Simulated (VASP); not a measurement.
Here is a VASP 6.6.1 calculation.

INCAR

```
PREC = Accurate
ENCUT = 520
EDIFF = 1E-6
ISMEAR = -1
SIGMA = 0.1
LREAL = Auto
LASPH = True
NELM = 80
ALGO = Normal
ISIF = 2
LWAVE = False
LCHARG = False
GGA = PE
NBANDS = 89
```

Contents of KPOINTS:

```
Automatic mesh
0
Gamma
  5 5 1
```

Contents of POSCAR:

```
Ti12H2O
1.0
    5.9000000000      0.0000000000      0.0000000000
    2.9500000000      5.1095500000      0.0000000000
    0.0000000000      0.0000000000     16.6846000000
Ti O H
12 1 2
Direct
    0.0000000000      0.0000000000      0.0599355000
    0.5000000000      0.0000000000      0.0599355000
    0.0000000000      0.5000000000      0.0599355000
    0.5000000000      0.5000000000      0.0599355000
   -0.1631613315      0.3267781814      0.1971633688
    0.3280348393      0.3447370469      0.1909334480
   -0.1693440154      0.8281170885      0.1908376176
    0.3414994269      0.8276950615      0.1910263459
    0.0159788256     -0.0317870870      0.3240532467
    0.4868135809      0.0264835036      0.3208920990
    0.0079049835      0.5000601901      0.3319908600
    0.4930389608      0.4994830333      0.3323474410
    0.7503730695      0.5025761630      0.4374168763
    0.8343898479      0.3445175570      0.4712887704
    0.6745839299      0.6602672676      0.4713177355
```

Potentials or basis: VASP PAW PBE potentials, release 64 (Ti_sv, O, H).

The run is started by

```console
$ cat potpaw_PBE.64/Ti_sv/POTCAR potpaw_PBE.64/O/POTCAR potpaw_PBE.64/H/POTCAR > POTCAR
$ mpirun -np 1 vasp_std > vasp.out
```

Q: What does it give for the largest force?

A: 0.193 eV/Å.

Q: Predict the band gap on the k mesh.

A: Zero (bands 76 and 77 overlap by 0.76 eV).

Forces in eV/Å, atoms in the order of the input:
```
Ti   0.005  0.005  0.115
Ti  -0.006  0.128 -0.132
Ti  -0.174 -0.066  0.019
Ti   0.181 -0.063  0.021
Ti  -0.001  0.002 -0.001
Ti  -0.008  0.006  0.001
Ti  -0.007 -0.012  0.004
Ti   0.012 -0.008 -0.002
Ti   0.000  0.000 -0.009
Ti  -0.001 -0.005 -0.009
Ti   0.006  0.000 -0.012
Ti  -0.005  0.008 -0.004
O   -0.001 -0.009 -0.048
H   -0.001 -0.085  0.024
H    0.000  0.099  0.032
```

Caveat: there is no dipole correction, which matters where the two faces differ.

Timing: the PBE single point behind this (15 atoms in its input) took 67 min of wall time on one MPI rank of Intel Xeon 8259CL. The host was shared with other jobs.
